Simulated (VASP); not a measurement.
# Pb8N in VASP: a series of runs, part 2 of 2

VASP 6.6.1. The steps go on from the part before.

### Step 3. Single point, PBE

File INCAR:

```
SYSTEM = Pb8N
PREC = Accurate
ENCUT = 520
EDIFF = 1E-6
ISMEAR = 0
SIGMA = 0.1
LREAL = .FALSE.
LASPH = .TRUE.
NELM = 120
ALGO = Normal
ISIF = 2
LWAVE = .FALSE.
LCHARG = .FALSE.
LDIPOL = .TRUE.
IDIPOL = 3
DIPOL = 0.5 0.5 0.309
GGA = PE
NBANDS = 68
GGA_COMPAT = .FALSE.
NELMDL = -8
```

File KPOINTS:

```
Automatic mesh
0
G
  6 6 1
  0 0 0
```

File POSCAR:

```
Pb8N
1.0
    7.1295023335      0.0000000000      0.0000000000
   -3.5647511668      6.1743301372      0.0000000000
    0.0000000000      0.0000000000     18.1234889141
Pb N
8 1
Direct
    0.3333333333      0.1666666667      0.2207080557
    0.3333333333      0.6666666667      0.2207080557
    0.8333333333      0.1666666667      0.2207080557
    0.8333333333      0.6666666667      0.2207080557
    0.1666666667      0.3333333333      0.3654643400
    0.1666666667      0.8333333333      0.3654643400
    0.6666666667      0.3333333333      0.3654643400
    0.6666666667      0.8333333333      0.3654643400
    0.4166666667      0.5000000000      0.4374746317
```

Potentials or basis: VASP PAW PBE potentials, release 64 (Pb_d, N).

The run is started by

```bash
> cat potpaw_PBE.64/Pb_d/POTCAR potpaw_PBE.64/N/POTCAR > POTCAR
> mpirun -np 1 vasp_std > vasp.out
```

OUTCAR:

```text
SYSTEM = Pb8N
   PREC = Accurate
   ENCUT = 520
   EDIFF = 1E-6
   ISMEAR = 0
   LREAL = .FALSE.
   LASPH = .TRUE.
   NELM = 120
   ISIF = 2
   GGA = PE
   NELMDL = -8

 ion  position               nearest neighbor table
   1  0.333  0.167  0.221-   5 3.33   7 3.33   6 3.33   3 3.56   3 3.56   4 3.56   4 3.56   2 3.56
                             2 3.56
   2  0.333  0.667  0.221-   6 3.33   8 3.33   5 3.33   4 3.56   4 3.56   3 3.56   3 3.56   1 3.56
                             1 3.56
   3  0.833  0.167  0.221-   7 3.33   5 3.33   8 3.33   1 3.56   1 3.56   2 3.56   2 3.56   4 3.56
                             4 3.56
   4  0.833  0.667  0.221-   8 3.33   6 3.33   7 3.33   2 3.56   2 3.56   1 3.56   1 3.56   3 3.56
                             3 3.56
   5  0.167  0.333  0.365-   9 2.04   1 3.33   3 3.33   2 3.33   7 3.56   7 3.56   8 3.56   8 3.56
                             6 3.56   6 3.56
   6  0.167  0.833  0.365-   2 3.33   4 3.33   1 3.33   8 3.56   8 3.56   7 3.56   7 3.56   5 3.56
                             5 3.56
   7  0.667  0.333  0.365-   9 2.90   3 3.33   1 3.33   4 3.33   5 3.56   5 3.56   6 3.56   6 3.56
                             8 3.56   8 3.56
   8  0.667  0.833  0.365-   9 2.51   4 3.33   2 3.33   3 3.33   6 3.56   6 3.56   5 3.56   5 3.56
                             7 3.56   7 3.56
   9  0.417  0.500  0.437-   5 2.04   8 2.51   7 2.90

  LATTYP: Found a hexagonal cell.
 ALAT       =     7.1295023335
 C/A-ratio  =     2.5420412346

  Lattice vectors:

 A1 = (   7.1295023335,   0.0000000000,   0.0000000000)
 A2 = (  -3.5647511668,   6.1743301372,   0.0000000000)
 A3 = (   0.0000000000,   0.0000000000,  18.1234889141)

Analysis of symmetry for initial positions (statically):
=====================================================================
 Subroutine PRICEL returns:
 Original cell was already a primitive cell.

[... 159 lines left out ...]
   LEPSILON=     F    determine dielectric tensor
   LRPA    =     F    only Hartree local field effects (RPA)
 non-spin polarized calculation
 Gauss-broadening in eV      SIGMA  =   0.10
  energy-cutoff  :      520.00
  volume of cell :      797.79
 maximum number of plane-waves:     21505
 NGX is ok and might be reduce to    54

 number of electron     117.0000035 magnetization

 dipolmoment           0.000000      0.000000      0.245670 electrons x Angstroem

 Free energy of the ion-electron system (eV)
  ---------------------------------------------------
  ext. energy  EPLUGINS =         0.00000000
  ---------------------------------------------------
  free energy    TOTEN  =       -32.54160751 eV

  energy without entropy =      -32.53400188  energy(sigma->0) =      -32.53780469

 E-fermi :  -0.7124     XC(G=0):  -3.9790

 val. band max:       -0.7548590296   @ k =   0.0000   0.5000   0.0000
 cond. band min:      -0.5593775786   @ k =   0.5000   0.0000   0.0000
 fundamental gap:      0.1954814511
 Fermi energy:        -0.7123935067

 k-point     1 :       0.0000    0.0000    0.0000
  band No.  band energies     occupation
      1     -18.0463      2.00000
      2     -17.9521      2.00000
      3     -17.9425      2.00000
      4     -17.8931      2.00000
      5     -17.8863      2.00000
      6     -17.8767      2.00000
[... 1409 lines left out ...]
     67       2.1832      0.00000
     68       2.2073      0.00000

------------------------ aborting loop because EDIFF is reached ----------------------------------------

 vacuum level on the upper side and lower side of the slab       (xc-potential included)         0.437        -0.512

  FORCE on cell =-STRESS in cart. coord.  units (eV):
  Direction    XX          YY          ZZ          XY          YZ          ZX
  --------------------------------------------------------------------------------------
  -------------------------------------------------------------------------------------
  Total       -1.5515751     -1.3945382      3.9624235     -0.0601215      1.1401244      2.0165496
  in kB       -3.1159645     -2.8005939      7.9575725     -0.1207396      2.2896650      4.0497538
  external PRESSURE =       0.6803380 kB  Pullay stress =       0.0000000 kB

 VOLUME and BASIS-vectors are now :
 -----------------------------------------------------------------------------
  energy-cutoff  :      520.00
  volume of cell :      797.79
      direct lattice vectors                 reciprocal lattice vectors
     7.129502333  0.000000000  0.000000000     0.140262245  0.080980445  0.000000000
    -3.564751167  6.174330137  0.000000000     0.000000000  0.161960889  0.000000000
     0.000000000  0.000000000 18.123488914     0.000000000  0.000000000  0.055177014

 POSITION                                       TOTAL-FORCE (eV/Angst)
 -----------------------------------------------------------------------------------
      1.78238      1.02906      4.00000         0.143988     -0.133055     -0.370751
     -0.00000      4.11622      4.00000        -0.170821      0.232069     -0.495214
      5.34713      1.02906      4.00000         0.051503      0.081590     -0.394147
      3.56475      4.11622      4.00000         0.044372     -0.024405     -0.300439
      0.00000      2.05811      6.62349        -0.822189     -0.706100     -0.357838
     -1.78238      5.14528      6.62349         0.032250      0.022420      0.026167
      3.56475      2.05811      6.62349        -0.750857      0.303025      0.833096
      1.78238      5.14528      6.62349        -0.211988     -0.962840      1.055409
      1.18825      3.08717      7.92857         1.683742      1.187296      0.003717
 -----------------------------------------------------------------------------------
    total drift:                               -0.000006     -0.000024     -0.000238

  FREE ENERGIE OF THE ION-ELECTRON SYSTEM (eV)
  ---------------------------------------------------
  free  energy   TOTEN  =       -32.5416075096 eV

  energy  without entropy=      -32.5340018791  energy(sigma->0) =      -32.53780469

 vacuum level on the upper side and lower side of the slab         4.049         3.047
```

Wall time 60 min (1 thread of Oxide Virtual Turin-like, shared host); peak memory 1.2 GiB.

Results:

```
Free energy            : -32.5416 eV
Largest force          : 2.060 eV/Å
Band gap on the k mesh : zero (an odd number of electrons rules out a gap without spin polarisation)
```

Forces on the atoms (eV/Å):
```
Pb   0.144 -0.133 -0.371
Pb  -0.171  0.232 -0.495
Pb   0.052  0.082 -0.394
Pb   0.044 -0.024 -0.300
Pb  -0.822 -0.706 -0.358
Pb   0.032  0.022  0.026
Pb  -0.751  0.303  0.833
Pb  -0.212 -0.963  1.055
N    1.684  1.187  0.004
```

Caveat: spin-orbit coupling is left out, which moves the levels of the heavy elements.

The gap in the log of VASP goes by the Fermi energy; the results here count the filled bands.